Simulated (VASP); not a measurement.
# TaO3 in VASP: a series of runs

TaO3 is run at these levels: PBE+D3(BJ); tasks: single point.

Everything below comes from runs of VASP 6.6.1. Logs are shortened: lines on timing, memory, paths and dates and some standing lists are left out, and cuts for length are marked.

### 1 The cell of the first run

The cell holds a slab with vacuum, 4 atoms: a = 3.028 Å, b = 3.028 Å, c = 19.253 Å, α = 90.00°, β = 90.00°, γ = 120.00°.

### 2 Single point, PBE+D3(BJ), collinear spin

INCAR reads:

```
SYSTEM = TaO3
  ALGO = Normal
  DIPOL = 0.5 0.5 0.286
  EDIFF = 1E-6
  ENCUT = 520
  GGA = PE
  GGA_COMPAT = .FALSE.
  IDIPOL = 3
  ISIF = 2
  ISMEAR = 0
  ISPIN = 2
  IVDW = 12
  LASPH = .TRUE.
  LCHARG = .FALSE.
  LDIPOL = .TRUE.
  LMAXMIX = 4
  LORBIT = 11
  LREAL = .FALSE.
  LWAVE = .FALSE.
  MAGMOM = 0 0 0 2
  NBANDS = 26
  NELM = 200
  NELMDL = -8
  PREC = Accurate
  SIGMA = 0.1
```

KPOINTS reads:

```
k-points
0
G
  9 9 1
  0 0 0
```

POSCAR reads:

```
TaO3
1.0
    3.0283507987      0.0000000000      0.0000000000
   -1.5141753994      2.6226287233      0.0000000000
    0.0000000000      0.0000000000     19.2525760668
Ta O
1 3
Direct
    0.0000000000      0.0000000000      0.2662650450
    0.3333333333      0.6666666667      0.3247656856
    0.6666666667      0.3333333333      0.2077644044
    0.5555555556      0.4444444444      0.3445033041
```

Potentials or basis: VASP PAW PBE potentials, release 64 (Ta_pv, O).

Started as:

```bash
> cat potpaw_PBE.64/Ta_pv/POTCAR potpaw_PBE.64/O/POTCAR > POTCAR
> mpirun -np 1 vasp_std > vasp.out
```

OUTCAR:

```text
SYSTEM = TaO3
   EDIFF = 1E-6
   ENCUT = 520
   GGA = PE
   ISIF = 2
   ISMEAR = 0
   ISPIN = 2
   IVDW = 12
   LASPH = .TRUE.
   LORBIT = 11
   LREAL = .FALSE.
   NELM = 200
   NELMDL = -8
   PREC = Accurate
 IVDW          = 12

 ion  position               nearest neighbor table
   1  0.000  0.000  0.266-   3 2.08   2 2.08   3 2.08   2 2.08   3 2.08   2 2.08   4 2.16   4 2.16
                             4 2.78
   2  0.333  0.667  0.325-   4 1.23   1 2.08   1 2.08   1 2.08
   3  0.667  0.333  0.208-   1 2.08   1 2.08   1 2.08
   4  0.556  0.444  0.345-   2 1.23   1 2.16   1 2.16   1 2.78

  LATTYP: Found a hexagonal cell.
 ALAT       =     3.0283507987
 C/A-ratio  =     6.3574458002

  Lattice vectors:

 A1 = (   3.0283507987,   0.0000000000,   0.0000000000)
 A2 = (  -1.5141753994,   2.6226287233,   0.0000000000)
 A3 = (   0.0000000000,   0.0000000000,  19.2525760668)

Analysis of symmetry for initial positions (statically):
=====================================================================
 Subroutine PRICEL returns:
 Original cell was already a primitive cell.

 Routine SETGRP: Setting up the symmetry group for a
 hexagonal supercell.

 Subroutine GETGRP returns: Found  2 space group operations
 (whereof  2 operations were pure point group operations)
 out of a pool of 24 trial point group operations.

The static configuration has the point symmetry C_1h.

Analysis of symmetry for dynamics (positions and initial velocities):
=====================================================================
 Subroutine PRICEL returns:
 Original cell was already a primitive cell.

 Routine SETGRP: Setting up the symmetry group for a
 hexagonal supercell.

 Subroutine GETGRP returns: Found  2 space group operations
 (whereof  2 operations were pure point group operations)
 out of a pool of 24 trial point group operations.

The dynamic configuration has the point symmetry C_1h.

Analysis of structural, dynamic, and magnetic symmetry:
=====================================================================
 Subroutine PRICEL returns:
 Original cell was already a primitive cell.

 Routine SETGRP: Setting up the symmetry group for a
 hexagonal supercell.

 Subroutine GETGRP returns: Found  2 space group operations
 (whereof  2 operations were pure point group operations)
 out of a pool of 24 trial point group operations.

The overall configuration has the point symmetry C_1h.

 Subroutine INISYM returns: Found  2 space group operations
 (whereof  2 operations are pure point group operations),
 and found     1 'primitive' translations

----------------------------------------------------------------------------------------

                                     Primitive cell

  volume of cell :     152.9086

  direct lattice vectors                    reciprocal lattice vectors
     3.028350799  0.000000000  0.000000000     0.330212735  0.190648411  0.000000000
    -1.514175399  2.622628723  0.000000000     0.000000000  0.381296823  0.000000000
     0.000000000  0.000000000 19.252576067     0.000000000  0.000000000  0.051941101

  length of vectors
     3.028350799  3.028350799 19.252576067     0.381296823  0.381296823  0.051941101

  position of ions in fractional coordinates (direct lattice)
     0.000000000  0.000000000  0.266265045
     0.333333333  0.666666667  0.324765686
     0.666666667  0.333333333  0.207764404
     0.555555556  0.444444444  0.344503304

  ion indices of the primitive-cell ions
   primitive index   ion index
                 1           1
                 2           2
                 3           3
                 4           4

----------------------------------------------------------------------------------------

 KPOINTS: k-points

Automatic generation of k-mesh.
 Grid dimensions read from file:
 generate k-points for:    9    9    1

 Generating k-lattice:

  Cartesian coordinates                     Fractional coordinates (reciprocal lattice)
     0.036690304  0.021183157  0.000000000     0.111111111 -0.000000000  0.000000000
     0.000000000  0.042366314  0.000000000     0.000000000  0.111111111  0.000000000
     0.000000000  0.000000000  0.051941101     0.000000000  0.000000000  1.000000000

  Length of vectors
     0.042366314  0.042366314  0.051941101

  Shift w.r.t. Gamma in fractional coordinates (k-lattice)
     0.000000000  0.000000000  0.000000000

 Subroutine IBZKPT returns following result:
 ===========================================

 Found     25 irreducible k-points:

 Following reciprocal coordinates:
            Coordinates               Weight
  0.000000  0.000000  0.000000      1.000000
  0.111111 -0.000000  0.000000      4.000000
 -0.111111  0.111111  0.000000      2.000000
  0.222222 -0.000000  0.000000      4.000000
 -0.222222  0.222222  0.000000      2.000000
  0.333333  0.000000  0.000000      4.000000
[... 16 lines left out ...]
 -0.222222 -0.444444  0.000000      4.000000
  0.444444  0.333333  0.000000      4.000000
   k-points           NKPTS =     25   k-points in BZ     NKDIM =     25   number of bands    NBANDS=     26
   number of dos      NEDOS =    301   number of ions     NIONS =      4
   total plane-waves  NPLWV =  82944
   dimension x,y,z NGX =    24 NGY =   24 NGZ =  144
   dimension x,y,z NGXF=    48 NGYF=   48 NGZF=  288
   ions per type =               1   3
   NGX,Y,Z   is equivalent  to a cutoff of  13.18, 13.18, 12.43 a.u.
   NGXF,Y,Z  is equivalent  to a cutoff of  26.35, 26.35, 24.87 a.u.
 SYSTEM =  TaO3
   PREC   = accura    normal or accurate (medium, high low for compatibility)
   ISTART =      0    job   : 0-new  1-cont  2-samecut
   ICHARG =      2    charge: 1-file 2-atom 10-const
   ISPIN  =      2    spin polarized calculation?
   LNONCOLLINEAR =      F non collinear calculations
   LSORBIT =      F    spin-orbit coupling
   LASPH  =      T    aspherical Exc in radial PAW
   ENCUT  =  520.0 eV  38.22 Ry    6.18 a.u.   5.63  5.63 35.80*2*pi/ulx,y,z
   NELM   =    200;   NELMIN=  2; NELMDL= -8     # of ELM steps
   EDIFF  = 0.1E-05   stopping-criterion for ELM
   LREAL  =      F    real-space projection
[... 7 lines left out ...]
   TEBEG  =    0.0;   TEEND  =   0.0 temperature during run
   PSTRESS=    0.0 pullay stress
   NELECT =      29.0000    total number of electrons
   NUPDOWN=      -1.0000    fix difference up-down
   EMIN   =  10.00;   EMAX   =-10.00  energy-range for DOS
   EFERMI =   0.00;   METHOD = LEGACY
   ISMEAR =     0;   SIGMA  =   0.10  broadening in eV -4-tet -1-fermi 0-gaus
   EFERMI_NEDOS =   21; number of points for ismear=-14 and -15
   IALGO  =     38    algorithm
   IMIX   =      4    mixing-type and parameters
     AMIX     =   0.40;   BMIX     =  1.00
     AMIX_MAG =   1.60;   BMIX_MAG =  1.00
  volume/ion in A,a.u.               =      38.23       257.97
  Fermi-wavevector in a.u.,A,eV,Ry     =   0.940582  1.777443 12.037012  0.884695
  Thomas-Fermi vector in A             =   2.068009
   LORBIT       =     11    0 simple, 1 ext, 2 COOP (PROOUT), +10 PAW based schemes
   GGA     = PE    functional components
   LHFCALC =     F    Hartree Fock is set to
   AEXX    =    0.0000 exact exchange contribution
   IVDW    =    12    specifies the selected vdW correction
   LEPSILON=     F    determine dielectric tensor
   LRPA    =     F    only Hartree local field effects (RPA)
 spin polarized calculation
 Gauss-broadening in eV      SIGMA  =   0.10
  energy-cutoff  :      520.00
  volume of cell :      152.91
 maximum number of plane-waves:      4199
   NGX = 11   NGY = 11   NGZ = 71

 dipolmoment           0.000000      0.000000      0.000005 electrons x Angstroem

 number of electron      29.0000007 magnetization       0.0002512

 number of electron      29.0000007 magnetization      -0.0000029

 dipolmoment           0.000000      0.000000     -0.046261 electrons x Angstroem

 Free energy of the ion-electron system (eV)
  ---------------------------------------------------
  ext. energy  EPLUGINS =         0.00000000
  ---------------------------------------------------
  free energy    TOTEN  =       -28.83012920 eV

  energy without entropy =      -28.82566123  energy(sigma->0) =      -28.82789522

 E-fermi :  -1.0795     XC(G=0):  -3.5358

 val. band max:       -1.2163328642   @ k =  -0.1111   0.3333   0.0000
 cond. band min:      -1.0380661298   @ k =  -0.1111   0.4444   0.0000
 fundamental gap:      0.1782667344
 Fermi energy:        -1.0795421586

 spin component 1

 k-point     1 :       0.0000    0.0000    0.0000
  band No.  band energies     occupation
      1     -38.5774      1.00000
      2     -37.9767      1.00000
      3     -37.9269      1.00000
      4     -31.1032      1.00000
      5     -22.0787      1.00000
      6     -17.7759      1.00000
[... 18 lines left out ...]
     25       5.6764      0.00000
     26       6.7220      0.00000
[... 644 lines left out ...]
      4     -30.5736      1.00000
      5     -21.6409      1.00000
      6     -20.3626      1.00000
[... 18 lines left out ...]
     25       8.9882      0.00000
     26       9.2988      0.00000

 [... further k-points ...]

 spin component 2

 k-point     1 :       0.0000    0.0000    0.0000
  band No.  band energies     occupation
      1     -38.5774      1.00000
      2     -37.9767      1.00000
      3     -37.9269      1.00000
      4     -31.1032      1.00000
      5     -22.0787      1.00000
      6     -17.7759      1.00000
[... 18 lines left out ...]
     25       5.6753      0.00000
     26       6.7200      0.00000
[... 644 lines left out ...]
      4     -30.5736      1.00000
      5     -21.6409      1.00000
      6     -20.3626      1.00000
[... 18 lines left out ...]
     25       8.9863      0.00000
     26       9.2983      0.00000

 [... further k-points ...]

------------------------ aborting loop because EDIFF is reached ----------------------------------------

 vacuum level on the upper side and lower side of the slab       (xc-potential included)        -0.515         0.510

 Edisp (eV)   -0.56484

 E8    (eV) :    -0.2397

  FORCE on cell =-STRESS in cart. coord.  units (eV):
  Direction    XX          YY          ZZ          XY          YZ          ZX
  --------------------------------------------------------------------------------------
  -------------------------------------------------------------------------------------
  Total      22.62112    12.47587     2.87472    -8.78604     0.49560    -0.85840
  in kB     237.02430   130.72230    30.12130   -92.06023     5.19286    -8.99432
  external pressure =      132.62 kB  Pullay stress =        0.00 kB

 VOLUME and BASIS-vectors are now :
 -----------------------------------------------------------------------------
  energy-cutoff  :      520.00
  volume of cell :      152.91
      direct lattice vectors                 reciprocal lattice vectors
     3.028350799  0.000000000  0.000000000     0.330212735  0.190648411  0.000000000
    -1.514175399  2.622628723  0.000000000     0.000000000  0.381296823  0.000000000
     0.000000000  0.000000000 19.252576067     0.000000000  0.000000000  0.051941101

 POSITION                                       TOTAL-FORCE (eV/Angst)
 -----------------------------------------------------------------------------------
      0.00000      0.00000      5.12629         0.462220     -0.266863     -2.490573
     -0.00000      1.74842      6.25258        -7.981155      4.607922     -1.489254
      1.51418      0.87421      4.00000         1.213245     -0.700468      0.509305
      1.00945      1.16561      6.63258         6.305689     -3.640591      3.470523
 -----------------------------------------------------------------------------------
    total drift:                                0.000045     -0.000026      0.000015

  FREE ENERGIE OF THE ION-ELECTRON SYSTEM (eV)
  ---------------------------------------------------
  free  energy   TOTEN  =       -29.3949709857 eV

  energy  without entropy=      -29.3905030197  energy(sigma->0) =      -29.39273700

 vacuum level on the upper side and lower side of the slab         2.381         3.435

 total charge

# of ion       s       p       d       tot
------------------------------------------
    1        0.281   6.254   2.453   8.988
    2        1.600   3.653   0.000   5.252
    3        1.571   3.457   0.000   5.028
    4        1.622   3.522   0.000   5.144
--------------------------------------------------
tot          5.073  16.885   2.453  24.412

 magnetization (x)

# of ion       s       p       d       tot
------------------------------------------
    1       -0.000  -0.000  -0.000  -0.000
    2        0.000   0.000   0.000   0.000
    3       -0.000  -0.000   0.000  -0.000
    4       -0.000   0.000   0.000  -0.000
--------------------------------------------------
tot         -0.000  -0.000  -0.000  -0.000
```

Wall time 11 min (1 thread of Oxide Virtual Turin-like, shared host); peak memory 0.39 GiB.

Results:

| Item | Value |
| --- | --- |
| Free energy | -29.3950 eV |
| Largest force | 9.335 eV/Å |
| Net moment | 0.00 μB per cell |
| Valence electrons inside the program's atomic spheres | Ta 8.99; O 5.25, 5.03, 5.14 |
| Dispersion energy per atom | -0.141 eV |

Forces on the atoms (eV/Å):
```
Ta   0.462 -0.267 -2.491
O   -7.981  4.608 -1.489
O    1.213 -0.700  0.509
O    6.306 -3.641  3.471
```

Caveat: the standard files for N, O and F lose accuracy on very short bonds; spin-orbit coupling is left out, which moves the levels of the heavy elements.

(Continued in part 2 of 2.)
